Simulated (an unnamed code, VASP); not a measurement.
**One calculation of In, two programs**

```
CELL_PARAMETERS angstrom
3.36660 0.00000 0.00000
-1.68330 2.91556 0.00000
0.00000 0.00000 5.64993
ATOMIC_POSITIONS crystal
In 0.33333 0.66667 0.25000
In 0.66667 0.33333 0.75000
```

Alike in both runs: functional PBE; k mesh 14 × 14 × 8; occupations fermi-dirac, width 0.05 eV; no spin polarisation.

The unnamed code relaxed the structure, and its values are those at the end. VASP's run is a single point on that final structure, the one shown.

|  | VASP | unnamed code |
| --- | --- | --- |
| version | VASP 6.6.1 | unnamed code |
| potentials or method | VASP PAW PBE potentials, release 64 (In_d) | PAW with the unnamed code's default frozen-core files, scalar-relativistic |
| plane-wave cutoff (eV) | 520 | 420 |
| valence electrons in the cell | 26 | 26 |

|  | VASP | unnamed code | unnamed code less VASP |
| --- | --- | --- | --- |
| pressure (GPa) | 0.0 | 0.0 | +0.03 |

With one functional, cell and mesh, what is left measures potentials, basis and numerics.

Run times:

- unnamed code: 37 s of wall time on 1 thread of an Arm Neoverse V1, started by `dft run input.yaml --threads 1 --pin off --max-ram 3072MiB --backend cpu --events-out ev --progress --plain --runs-dir out`.

Each time is that of a single run on a host shared with other jobs, which can slow it. The unnamed code's time covers its whole relaxation, of 7 steps. The unnamed code was a development build. These times show the scale of the cost.
